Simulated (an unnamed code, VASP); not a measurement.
Ti6Ge in VASP and in the unnamed code

```xyz
7
Lattice="0.0000 3.9646 3.9646 3.9646 0.0000 3.9646 3.9646 3.9646 0.0000" Properties=species:S:1:pos:R:3 pbc="T T T"
Ti    0.0000    1.9823    1.9823
Ti    3.9646    1.9823    1.9823
Ti    1.9823    0.0000    1.9823
Ti    1.9823    3.9646    1.9823
Ti    1.9823    1.9823    0.0000
Ti    1.9823    1.9823    3.9646
Ge    0.0000    0.0000    0.0000
```

Alike in both runs: functional PBE; k mesh 8 × 8 × 8; occupations gaussian, width 0.1 eV; no spin polarisation.

The unnamed code relaxed the structure, and its values are those at the end. VASP's run is a single point on that final structure, the one shown.

|  | VASP | unnamed code |
| --- | --- | --- |
| version | VASP 6.6.1 | unnamed code |
| potentials or method | VASP PAW PBE potentials, release 64 (Ti_sv, Ge_d) | scalar-relativistic, plane waves, PAW |
| plane-wave cutoff (eV) | 620 | 420 |
| valence electrons in the cell | 86 | 86 |

VASP gave:

- gap on the k mesh at the Fermi level (eV): none
- pressure (GPa): -0.2

What did the unnamed code give for the same quantities?

gap on the k mesh at the Fermi level (eV): none; pressure (GPa): 0.0.

A gap of «none» marks a metal or a gap that the smearing closes.

Cost of the runs:

- unnamed code: 54 s of wall time on 1 thread of an Intel Xeon at 2.7 GHz, started by `dft run input.yaml --threads 1 --pin off --max-ram 2560MiB --backend cpu --events-out ev --progress --plain --runs-dir out`.

Each time is that of a single run on a host shared with other jobs, which can slow it. The unnamed code's time covers its whole relaxation, of 4 steps. The unnamed code was a development build. These times show the scale of the cost.
